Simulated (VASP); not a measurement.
Write the native input for VASP 6.6.1 that does the following.

```yaml
Task: single point
Functional: PBE
Potentials_or_basis: VASP PAW PBE potentials, release 64 (Mo_sv)
Cutoff: 400 eV
k_mesh: 6 × 6 × 1
Occupations: gaussian, width 0.1 eV
Spin: no spin polarisation
Dipole_correction: yes
Further_INCAR_settings: ALGO = Normal; EDIFF = 1e-06; NBANDS = 21; NELMDL = -8
```

The structure of Mo lies in POSCAR:

```
Mo
1.0
    2.8157812696      0.0000000000      0.0000000000
    0.0000000000      2.8157812696      0.0000000000
    0.0000000000      0.0000000000     26.6489088888
Mo
2
Direct
    0.0000000000      0.5000000000      0.2500485213
    0.5000000000      0.0000000000      0.3128263064
```

The cell was generated, and may not be a known phase.

The input as run:

INCAR

```
SYSTEM = Mo
PREC = Accurate ; ENCUT = 400
EDIFF = 1E-6 ; ISMEAR = 0
SIGMA = 0.1 ; LREAL = .FALSE.
LASPH = .TRUE. ; NELM = 120
ALGO = Normal ; ISIF = 2
LWAVE = .FALSE. ; LCHARG = .FALSE.
LDIPOL = .TRUE. ; IDIPOL = 3
DIPOL = 0.5 0.5 0.281 ; GGA = PE
NBANDS = 21 ; GGA_COMPAT = .FALSE.
NELMDL = -8
```

KPOINTS

```
Automatic mesh
0
G
  6 6 1
  0 0 0
```

Potentials or basis: VASP PAW PBE potentials, release 64 (Mo_sv).

Command:

```bash
$ cat potpaw_PBE.64/Mo_sv/POTCAR > POTCAR
$ mpirun -np 1 vasp_std > vasp.out
```

Results of the run:

The largest force is 0.049 eV/Å. The band gap on the k mesh is zero (bands 14 and 15 overlap by 1.71 eV).

Caveat: the k points lie up to 0.37 Å⁻¹ apart, too coarse for converged energies and pressures of a metal.

Wall time 51 s on 1 thread of Intel Xeon 8481C (shared host), peak memory 0.23 GiB.
